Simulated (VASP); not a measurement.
Crystal: CrGa3.

```
CELL_PARAMETERS angstrom
0.00000 3.25710 3.25710
3.25710 0.00000 3.25710
3.25710 3.25710 0.00000
ATOMIC_POSITIONS crystal
Ga 0.25000 0.25000 0.25000
Ga 0.75000 0.75000 0.75000
Ga 0.50000 0.50000 0.50000
Cr 0.00000 0.00000 0.00000
```

```yaml
Program: VASP 6.6.1
Task: relaxation of cell and atoms
Functional: PBE
Potentials_or_basis: VASP PAW PBE potentials, release 64 (Ga_d, Cr_pv)
Cutoff: 600 eV
k_mesh: 12 × 12 × 12
Occupations: gaussian, width 0.1 eV
Spin: no spin polarisation
```

At the start: pressure -7.4 GPa; volume 17.28 Å³/atom.

Task: Where does the relaxation end?

Result: Over 3 steps the energy falls by 46.3 meV/atom and the volume is 15.48 Å³/atom (-10.4 %); space group Fm-3m (No. 225, to 0.1 Å) before and after.

Step by step:
```
step  energy change (eV)  largest force (eV/Å)  pressure (GPa)  volume (Å³)
   1              0.0000                0.0000           -7.40        69.11
   2             -0.1839                0.0000            0.71        61.42
   3             -0.1850                0.0000            0.02        61.91
```

Final structure:
```cif
data_structure
_symmetry_space_group_name_H-M 'P 1'
_symmetry_Int_Tables_number 1
_cell_length_a 4.4403
_cell_length_b 4.4403
_cell_length_c 4.4403
_cell_angle_alpha 60.000
_cell_angle_beta 60.000
_cell_angle_gamma 60.000
_cell_volume 61.91
loop_
_atom_site_label
_atom_site_type_symbol
_atom_site_fract_x
_atom_site_fract_y
_atom_site_fract_z
_atom_site_occupancy
Ga1 Ga 0.25000 0.25000 0.25000 1
Ga2 Ga 0.75000 0.75000 0.75000 1
Ga3 Ga 0.50000 0.50000 0.50000 1
Cr1 Cr 0.00000 0.00000 0.00000 1
```

Caveat: the run has no spin polarisation.

The PBE cell relaxation behind this (4 atoms in its input) took 20 min of wall time on one MPI rank of virtual AMD Turin. The command was `mpirun -np 1 vasp_std > vasp.out`. The host was shared with other jobs.
